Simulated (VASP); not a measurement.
# La3Y2F: relaxation of cell and atoms with PBE

Crystal: La3Y2F.

```xyz
6
Lattice="6.4090 0.0000 0.0000 -3.2045 5.5504 0.0000 0.0000 0.0000 6.0920" Properties=species:S:1:pos:R:3 pbc="T T T"
La   -1.6023    2.7752    0.0000
La    1.6023    2.7752    0.0000
La    3.2045    0.0000    0.0000
Y     3.2045    1.8501    3.0460
Y     0.0000    3.7002    3.0460
F     0.0000    0.0000    3.0460
```

The cell was generated, and may not be a known phase.

```
Program                : VASP 6.6.1
Task                   : relaxation of cell and atoms
Functional             : PBE
Potentials or basis    : VASP PAW PBE potentials, release 64 (La, Y_sv, F)
Cutoff                 : 600 eV
k mesh                 : 6 × 6 × 6
Occupations            : gaussian, width 0.1 eV
Spin                   : no spin polarisation
Dipole correction      : no
Further INCAR settings : ALGO = Normal; EDIFF = 1e-06; IBRION = 2; EDIFFG = -0.01; NSW = 100; ISIF = 3
```

```json
{
 "Relaxed volume": "37.41 Å³/atom",
 "Relaxed cell": "a = 6.549 Å, b = 6.549 Å, c = 6.045 Å, α = 90.00°, β = 90.00°, γ = 120.00°",
 "Space group after relaxing (to 0.1 Å)": "P6/mmm (No. 191)",
 "Energy gained by relaxing": "4.0 meV/atom",
 "Ionic steps": "6",
 "Pressure after relaxing": "0.0 GPa",
 "Band gap on the k mesh": "zero (bands 31 and 32 overlap by 0.41 eV)"
}
```

Step by step:
```
step  energy change (eV)  largest force (eV/Å)  pressure (GPa)  volume (Å³)
   1              0.0000                0.0000            0.61       216.71
   2             -0.0159                0.0000            0.22       221.01
   3             -0.0207                0.0000           -0.17       225.86
   4             -0.0208                0.0000           -0.13       225.29
   5             -0.0234                0.0000           -0.05       224.84
   6             -0.0242                0.0000            0.00       224.49
```

Final structure:
```xyz
6
Lattice="6.5486 0.0000 0.0000 -3.2743 5.6712 0.0000 0.0000 0.0000 6.0446" Properties=species:S:1:pos:R:3 pbc="T T T"
La   -1.6371    2.8356    0.0000
La    1.6371    2.8356    0.0000
La    3.2743    0.0000    0.0000
Y     3.2743    1.8904    3.0223
Y     0.0000    3.7808    3.0223
F     0.0000    0.0000    3.0223
```

Levels at points of the mesh, in eV from the Fermi level:
| k point | band 29 | band 30 | band 31 | band 32 | band 33 | band 34 |
| --- | --- | --- | --- | --- | --- | --- |
| (0.00, 0.00, 0.00) | -0.41 | -0.41 | -0.26 | -0.26 | -0.05 | -0.05 |
| (0.50, 0.00, 0.00) | -0.08 | 0.09 | 0.15 | 0.20 | 0.28 | 0.35 |
| (0.00, 0.00, 0.50) | -0.75 | -0.63 | 0.10 | 0.10 | 0.21 | 0.21 |
| (0.50, 0.00, 0.50) | -0.31 | -0.27 | 0.06 | 0.08 | 0.18 | 0.39 |

It took 62 min on 1 thread of Intel(R) Xeon(R) Platinum 8259CL CPU @ 2.50GHz (Skylake/Cascade Lake), with other jobs on the host, peak memory 0.58 GiB.

Caveat: spin-orbit coupling is left out, which moves the levels of the heavy elements.
